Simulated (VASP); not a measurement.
CmCrSi, 3 atoms in the cell. The structure is hexagonal, space group P-6m2 (No. 187). Conventional cell: a = 4.223 Å, b = 4.223 Å, c = 3.715 Å, α = 90.00°, β = 90.00°, γ = 120.00°. Within 4.0 Å of Cm (site symmetry -6m2) lie 6 Cr at 3.07 Å and 6 Si at 3.07 Å and 2 Cm at 3.72 Å. Cr (site symmetry -6m2) has 3 Si at 2.44 Å and 6 Cm at 3.07 Å within 3.2 Å. Si (site symmetry -6m2) has 3 Cr at 2.44 Å and 6 Cm at 3.07 Å within 3.2 Å. 

```yaml
Program: VASP 6.6.1
Task: single point
Functional: PBEsol
Potentials_or_basis: VASP PAW PBE potentials, release 64 (Cm, Cr_pv, Si)
Cutoff: 520 eV
k_mesh: 6 × 6 × 4
Occupations: gaussian, width 0.05 eV
Spin: collinear spin, ferrimagnetic start
Starting_moments: "[7.33, -3.03, 0.0] μB"
Dipole_correction: no
Further_INCAR_settings: ALGO = Normal; EDIFF = 1e-07; NBANDS = 28
```

Potentials or basis: VASP PAW PBE potentials, release 64 (Cm, Cr_pv, Si).

Launch:

```bash
$ cat potpaw_PBE.64/Cm/POTCAR potpaw_PBE.64/Cr_pv/POTCAR potpaw_PBE.64/Si/POTCAR > POTCAR
$ mpirun -np 1 vasp_std > vasp.out
```

Hardware: 1 thread of Intel(R) Xeon(R) Platinum 8488C (Sapphire Rapids), on a shared host.

**Question.** Estimate the wall time of this run.

**Answer.** Run time: 4.1 min on 1 thread of Intel(R) Xeon(R) Platinum 8488C (Sapphire Rapids) (shared host), peak memory 0.25 GiB. Counts: scf iterations 77, k points 21.
